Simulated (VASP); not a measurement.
Si2Ni:

```
Si Ni
1.0
     0.00000    2.62089    2.62089
     2.62089    0.00000    2.62089
     2.62089    2.62089    0.00000
Si Ni
2 1
Direct
  0.25000 0.25000 0.25000
  0.75000 0.75000 0.75000
  0.00000 0.00000 0.00000
```

Base run:

```yaml
Program: VASP 6.6.1
Functional: LDA
Potentials_or_basis: VASP PAW LDA potentials, release 64 (Si, Ni)
Cutoff: 520 eV
k_mesh: 14 × 14 × 14
Occupations: gaussian, width 0.15 eV
Spin: collinear spin, ferromagnetic start
Starting_moments: "[0.0, 0.0, 0.375] μB"
Fixed_moment: 0.375 μB
```

Its results: pressure 13.0 GPa; site moments Si +0.05; Ni +0.18 μB.

Question: The run is repeated on the same cell with these changes: fixed moment from 0.375 μB to 0.625 μB; moments at the start from [0.0, 0.0, 0.38] to [0.0, 0.0, 0.62]. What comes out?

Answer: Pressure 14.4 GPa; site moments Si +0.08; Ni +0.29 μB.

Caveats: the cell stands under pressure; the total moment is fixed, so each spin has its own Fermi level and the state may be an excited one.

Cost: of two timed runs behind this (LDA single point; inputs of 3 atoms), the shorter took 56 s of wall time and the longer 64 s, on one MPI rank of Intel Xeon 6975P-C (Granite Rapids). Launch command: `mpirun -np 1 vasp_std > vasp.out`. The hosts were shared with other jobs.
